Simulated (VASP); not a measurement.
# Sr2O5 (cubic X2O5 type) (Pn-3m) in VASP: notebook

Sr2O5 (cubic X2O5 type) is run at these levels: PBE; tasks: single point.

Program: VASP 6.6.1. These are calculated values, not measurements. Logs are shortened: lines on timing, memory, paths and dates and some standing lists are left out, and cuts for length are marked.

## (1) The cell of the first run

The structure is cubic, space group Pn-3m (No. 224). The conventional cell has a = 5.918 Å, b = 5.918 Å, c = 5.918 Å, α = 90.00°, β = 90.00°, γ = 90.00°. Within 3.4 Å of Sr (site symmetry -3m) lie 12 O at 2.56 to 2.96 Å. Within 3.4 Å of O (site symmetry -3m) lie 6 O at 2.56 Å and 6 Sr at 2.96 Å. Within 3.4 Å of O (site symmetry -42m) lie 4 Sr at 2.56 Å and 8 O at 2.56 to 2.96 Å.

## (2) Single point, PBE

The input, INCAR:

```
SYSTEM = Sr2O5
PREC = Accurate
ENCUT = 520
EDIFF = 1E-6
ISMEAR = -1
SIGMA = 0.06122561905347299
LREAL = .FALSE.
LASPH = .TRUE.
NELM = 100
ALGO = Normal
ISIF = 2
LWAVE = .FALSE.
LCHARG = .TRUE.
GGA = PE
LVHAR = .TRUE.
NBANDS = 63
KPAR = 4
```

The input, KPOINTS:

```
regular mesh
0
G
  19 19 19
  0 0 0
```

The input, POSCAR:

```
Sr2O5
1.0
    5.9182782085      0.0000000000      0.0000000000
    0.0000000000      5.9182782085      0.0000000000
    0.0000000000      0.0000000000      5.9182782085
Sr O
4 10
Direct
    0.0000000000      0.0000000000      0.0000000000
    0.5000000000      0.5000000000      0.0000000000
    0.5000000000      0.0000000000      0.5000000000
    0.0000000000      0.5000000000      0.5000000000
    0.5000000000      0.0000000000      0.0000000000
    0.0000000000      0.5000000000      0.0000000000
    0.0000000000      0.0000000000      0.5000000000
    0.5000000000      0.5000000000      0.5000000000
    0.7500000000      0.7500000000      0.2500000000
    0.7500000000      0.2500000000      0.7500000000
    0.2500000000      0.7500000000      0.7500000000
    0.7500000000      0.2500000000      0.2500000000
    0.2500000000      0.7500000000      0.2500000000
    0.2500000000      0.2500000000      0.7500000000
```

Potentials or basis: VASP PAW PBE potentials, release 64 (Sr_sv, O).

Command:

```
> cat potpaw_PBE.64/Sr_sv/POTCAR potpaw_PBE.64/O/POTCAR > POTCAR
> mpirun -np 4 vasp_std > vasp.out
```

OUTCAR:

```text
SYSTEM = Sr2O5
   PREC = Accurate
   ENCUT = 520
   EDIFF = 1E-6
   ISMEAR = -1
   LREAL = .FALSE.
   LASPH = .TRUE.
   NELM = 100
   ISIF = 2
   GGA = PE

 ion  position               nearest neighbor table
   1  0.000  0.000  0.000-   9 2.56  10 2.56  11 2.56  12 2.56  13 2.56  14 2.56   5 2.96   6 2.96
                             7 2.96   7 2.96   6 2.96   5 2.96   3 4.18   4 4.18   2 4.18   2 4.18
   2  0.500  0.500  0.000-   9 2.56  10 2.56  11 2.56  12 2.56  13 2.56  14 2.56   5 2.96   6 2.96
                             8 2.96   8 2.96   5 2.96   6 2.96   3 4.18   4 4.18   1 4.18   1 4.18
   3  0.500  0.000  0.500-   9 2.56  10 2.56  11 2.56  12 2.56  13 2.56  14 2.56   5 2.96   7 2.96
                             8 2.96   5 2.96   8 2.96   7 2.96   1 4.18   2 4.18   1 4.18   2 4.18
   4  0.000  0.500  0.500-   9 2.56  10 2.56  11 2.56  12 2.56  13 2.56  14 2.56   6 2.96   7 2.96
                             8 2.96   6 2.96   7 2.96   8 2.96   1 4.18   2 4.18   1 4.18   1 4.18
   5  0.500  0.000  0.000-   1 2.96   2 2.96   3 2.96   3 2.96   2 2.96   1 2.96
   6  0.000  0.500  0.000-   1 2.96   2 2.96   4 2.96   4 2.96   1 2.96   2 2.96
   7  0.000  0.000  0.500-   1 2.96   3 2.96   4 2.96   1 2.96   4 2.96   3 2.96
   8  0.500  0.500  0.500-   2 2.96   3 2.96   4 2.96   2 2.96   3 2.96   4 2.96
   9  0.750  0.750  0.250-   1 2.56   2 2.56   3 2.56   4 2.56
  10  0.750  0.250  0.750-   1 2.56   2 2.56   3 2.56   4 2.56
  11  0.250  0.750  0.750-   1 2.56   2 2.56   3 2.56   4 2.56
  12  0.750  0.250  0.250-   1 2.56   2 2.56   3 2.56   4 2.56
  13  0.250  0.750  0.250-   1 2.56   2 2.56   3 2.56   4 2.56
  14  0.250  0.250  0.750-   1 2.56   2 2.56   3 2.56   4 2.56

  LATTYP: Found a simple cubic cell.
 ALAT       =     5.9182782085

  Lattice vectors:

 A1 = (   5.9182782085,   0.0000000000,   0.0000000000)
 A2 = (   0.0000000000,   5.9182782085,   0.0000000000)
 A3 = (   0.0000000000,   0.0000000000,   5.9182782085)

Analysis of symmetry for initial positions (statically):
=====================================================================
 Subroutine PRICEL returns:
 Original cell was already a primitive cell.

 Routine SETGRP: Setting up the symmetry group for a
 simple cubic supercell.

 Subroutine GETGRP returns: Found 48 space group operations
 (whereof 12 operations were pure point group operations)
 out of a pool of 48 trial point group operations.

The static configuration has the point symmetry D_3d.
 The point group associated with its full space group is O_h .

Analysis of symmetry for dynamics (positions and initial velocities):
=====================================================================
[... 154 lines left out ...]
     AMIX     =   0.40;   BMIX     =  1.00
     AMIX_MAG =   1.60;   BMIX_MAG =  1.00
  volume/ion in A,a.u.               =      14.81        99.92
  Fermi-wavevector in a.u.,A,eV,Ry     =   1.283944  2.426303 22.429374  1.648512
  Thomas-Fermi vector in A             =   2.416167
   LORBIT       =      0    0 simple, 1 ext, 2 COOP (PROOUT), +10 PAW based schemes
   GGA     = PE    functional components
   LHFCALC =     F    Hartree Fock is set to
   AEXX    =    0.0000 exact exchange contribution
   IVDW    =     0    specifies the selected vdW correction
   LEPSILON=     F    determine dielectric tensor
   LRPA    =     F    only Hartree local field effects (RPA)
 non-spin polarized calculation
  energy-cutoff  :      520.00
  volume of cell :      207.29
 maximum number of plane-waves:      5626
 NGX is ok and might be reduce to    48

 number of electron     100.0000000 magnetization

 number of electron      99.9999946 magnetization

 Free energy of the ion-electron system (eV)
  ---------------------------------------------------
  ext. energy  EPLUGINS =         0.00000000
  ---------------------------------------------------
  free energy    TOTEN  =       -65.74688101 eV

  energy without entropy =      -65.38713000  energy(sigma->0) =      -65.56700551

 E-fermi :   0.6058     XC(G=0):  -9.8920

 val. band max:        0.6056648648   @ k =   0.1579   0.0526   0.0526
 cond. band min:       0.6063134008   @ k =   0.4211   0.3684   0.2632
 fundamental gap:      0.0006485361
 Fermi energy:         0.6057937829

 k-point     1 :       0.0000    0.0000    0.0000
  band No.  band energies     occupation
      1     -31.5517      2.00000
      2     -31.5068      2.00000
      3     -31.5068      2.00000
      4     -31.5068      2.00000
      5     -16.4462      2.00000
      6     -16.3717      2.00000
[... 1549 lines left out ...]
     61       8.6642      0.00000
     62       8.8247      0.00000

 [... further k-points ...]

 [bands above 62 left out]

------------------------ aborting loop because EDIFF is reached ----------------------------------------

  FORCE on cell =-STRESS in cart. coord.  units (eV):
  Direction    XX          YY          ZZ          XY          YZ          ZX
  --------------------------------------------------------------------------------------
  -------------------------------------------------------------------------------------
  Total       -4.8101245     -4.8101245     -4.8101245      0.0000000      0.0000000     -0.0000000
  in kB      -37.1775503    -37.1775503    -37.1775503      0.0000000      0.0000000     -0.0000000
  external PRESSURE =     -37.1775503 kB  Pullay stress =       0.0000000 kB

 VOLUME and BASIS-vectors are now :
 -----------------------------------------------------------------------------
  energy-cutoff  :      520.00
  volume of cell :      207.29
      direct lattice vectors                 reciprocal lattice vectors
     5.918278209  0.000000000  0.000000000     0.168968062  0.000000000  0.000000000
     0.000000000  5.918278209  0.000000000     0.000000000  0.168968062  0.000000000
     0.000000000  0.000000000  5.918278209     0.000000000  0.000000000  0.168968062

 POSITION                                       TOTAL-FORCE (eV/Angst)
 -----------------------------------------------------------------------------------
      0.00000      0.00000      0.00000         0.000000      0.000000      0.000000
      2.95914      2.95914      0.00000         0.000000      0.000000      0.000000
      2.95914      0.00000      2.95914         0.000000      0.000000      0.000000
      0.00000      2.95914      2.95914         0.000000      0.000000      0.000000
      2.95914      0.00000      0.00000         0.000000      0.000000      0.000000
      0.00000      2.95914      0.00000         0.000000      0.000000      0.000000
      0.00000      0.00000      2.95914         0.000000      0.000000      0.000000
      2.95914      2.95914      2.95914         0.000000      0.000000      0.000000
      4.43871      4.43871      1.47957         0.000000     -0.000000     -0.000000
      4.43871      1.47957      4.43871         0.000000     -0.000000      0.000000
      1.47957      4.43871      4.43871        -0.000000      0.000000      0.000000
      4.43871      1.47957      1.47957        -0.000000      0.000000      0.000000
      1.47957      4.43871      1.47957         0.000000     -0.000000      0.000000
      1.47957      1.47957      4.43871        -0.000000     -0.000000     -0.000000
 -----------------------------------------------------------------------------------
    total drift:                               -0.000000      0.000000      0.000000

  FREE ENERGIE OF THE ION-ELECTRON SYSTEM (eV)
  ---------------------------------------------------
  free  energy   TOTEN  =       -65.7468810131 eV

  energy  without entropy=      -65.3871299996  energy(sigma->0) =      -65.56700551
```

stdout:

```text
POSCAR found type information on POSCAR SrO
 POSCAR found :  2 types and      14 ions
 scaLAPACK will be used
 LDA part: xc-table for (Slater+PW92), standard interpolation
 POSCAR, INCAR and KPOINTS ok, starting setup
 FFT: planning ... GRIDC
 FFT: planning ... GRID_SOFT
 FFT: planning ... GRID
 WAVECAR not read
 entering main loop
```

Run time: 13 min. Hardware: 4 MPI ranks of Intel Xeon 6975P-C (Granite Rapids), shared host; peak memory 1.8 GiB.

What came out:

```yaml
Free_energy: -65.7469 eV
Pressure: -3.7 GPa
Band_gap_on_the_k_mesh: zero (bands 50 and 51 overlap by 0.18 eV)
```

Caveat: the cell stands under tension; semilocal functionals underestimate gaps, and a narrow one can read as zero.

## (3) Single point, PBE

This run uses another cell than the first one, of 14.25 Å³/atom.

The input, INCAR:

```
SYSTEM = Sr2O5
ALGO     = Normal         ! electronic algorithm
EDIFF    = 1E-6           ! SCF threshold, eV
ENCUT    = 520            ! plane-wave cutoff, eV
GGA      = PE             ! functional
ISIF     = 2              ! what is computed and relaxed
ISMEAR   = -1             ! smearing method
LASPH    = .True.         ! aspherical terms in the spheres
LCHARG   = .False.        ! write CHGCAR
LREAL    = .False.        ! projectors in reciprocal space
LWAVE    = .False.        ! write WAVECAR
NBANDS   = 63             ! bands
NELM     = 80             ! most SCF steps
PREC     = Accurate       ! precision mode
SIGMA    = 0.06122561905347299 ! smearing width, eV
```

The input, KPOINTS:

```
k-points
0
Gamma
  10 10 10
  0 0 0
```

Edit POSCAR of step 2 so:

```diff
@@ -2,5 +2,5 @@
 1.0
-    5.9182782085      0.0000000000      0.0000000000
-    0.0000000000      5.9182782085      0.0000000000
-    0.0000000000      0.0000000000      5.9182782085
+    5.8428779192      0.0000000000      0.0000000000
+    0.0000000000      5.8428779192      0.0000000000
+    0.0000000000      0.0000000000      5.8428779192
 Sr O
```

Potentials or basis: VASP PAW PBE potentials, release 64 (Sr_sv, O).

Command:

```
> cat potpaw_PBE.64/Sr_sv/POTCAR potpaw_PBE.64/O/POTCAR > POTCAR
> mpirun -np 1 vasp_std > vasp.out
```

OUTCAR:

```text
SYSTEM = Sr2O5
   EDIFF = 1E-6
   ENCUT = 520
   GGA = PE
   ISIF = 2
   ISMEAR = -1
   LASPH = .True.
   LREAL = .False.
   NELM = 80
   PREC = Accurate

 ion  position               nearest neighbor table
   1  0.000  0.000  0.000-   9 2.53  10 2.53  11 2.53  12 2.53  13 2.53  14 2.53   5 2.92   6 2.92
                             7 2.92   7 2.92   6 2.92   5 2.92   3 4.13   4 4.13   2 4.13   2 4.13
   2  0.500  0.500  0.000-   9 2.53  10 2.53  11 2.53  12 2.53  13 2.53  14 2.53   5 2.92   6 2.92
                             8 2.92   8 2.92   5 2.92   6 2.92   3 4.13   4 4.13   1 4.13   1 4.13
   3  0.500  0.000  0.500-   9 2.53  10 2.53  11 2.53  12 2.53  13 2.53  14 2.53   5 2.92   7 2.92
                             8 2.92   5 2.92   8 2.92   7 2.92   1 4.13   2 4.13   1 4.13   2 4.13
   4  0.000  0.500  0.500-   9 2.53  10 2.53  11 2.53  12 2.53  13 2.53  14 2.53   6 2.92   7 2.92
                             8 2.92   6 2.92   7 2.92   8 2.92   1 4.13   2 4.13   1 4.13   1 4.13
   5  0.500  0.000  0.000-   1 2.92   2 2.92   3 2.92   3 2.92   2 2.92   1 2.92
[... 1793 lines left out ...]

  FORCE on cell =-STRESS in cart. coord.  units (eV):
  Direction    XX          YY          ZZ          XY          YZ          ZX
  --------------------------------------------------------------------------------------
  -------------------------------------------------------------------------------------
  Total       -1.4277632     -1.4277632     -1.4277632      0.0000000     -0.0000000     -0.0000000
  in kB      -11.4679644    -11.4679644    -11.4679644      0.0000000     -0.0000000     -0.0000000
  external PRESSURE =     -11.4679644 kB  Pullay stress =       0.0000000 kB

 VOLUME and BASIS-vectors are now :
 -----------------------------------------------------------------------------
  energy-cutoff  :      520.00
  volume of cell :      199.47
      direct lattice vectors                 reciprocal lattice vectors
     5.842877919  0.000000000  0.000000000     0.171148536  0.000000000  0.000000000
     0.000000000  5.842877919  0.000000000     0.000000000  0.171148536  0.000000000
     0.000000000  0.000000000  5.842877919     0.000000000  0.000000000  0.171148536

 POSITION                                       TOTAL-FORCE (eV/Angst)
 -----------------------------------------------------------------------------------
      0.00000      0.00000      0.00000        -0.000000     -0.000000     -0.000000
      2.92144      2.92144      0.00000        -0.000000     -0.000000     -0.000000
      2.92144      0.00000      2.92144        -0.000000     -0.000000     -0.000000
      0.00000      2.92144      2.92144        -0.000000     -0.000000     -0.000000
      2.92144      0.00000      0.00000        -0.000000     -0.000000     -0.000000
      0.00000      2.92144      0.00000        -0.000000     -0.000000     -0.000000
      0.00000      0.00000      2.92144        -0.000000     -0.000000     -0.000000
      2.92144      2.92144      2.92144        -0.000000     -0.000000     -0.000000
      4.38216      4.38216      1.46072         0.000000      0.000000      0.000000
      4.38216      1.46072      4.38216        -0.000000     -0.000000      0.000000
      1.46072      4.38216      4.38216         0.000000      0.000000      0.000000
      4.38216      1.46072      1.46072        -0.000000      0.000000     -0.000000
      1.46072      4.38216      1.46072        -0.000000      0.000000     -0.000000
      1.46072      1.46072      4.38216         0.000000     -0.000000      0.000000
 -----------------------------------------------------------------------------------
    total drift:                               -0.000000      0.000000      0.000000

  FREE ENERGIE OF THE ION-ELECTRON SYSTEM (eV)
  ---------------------------------------------------
  free  energy   TOTEN  =       -65.8592729039 eV

  energy  without entropy=      -65.5176030997  energy(sigma->0) =      -65.68843800
```

It took 24 min on 1 thread of Intel Xeon 8481C, shared host; peak memory 0.65 GiB.

What came out:

```
Free energy            : -65.8593 eV
Pressure               : -1.1 GPa
Band gap on the k mesh : zero (bands 50 and 51 overlap by 0.21 eV)
```

Caveat: semilocal functionals underestimate gaps, and a narrow one can read as zero.
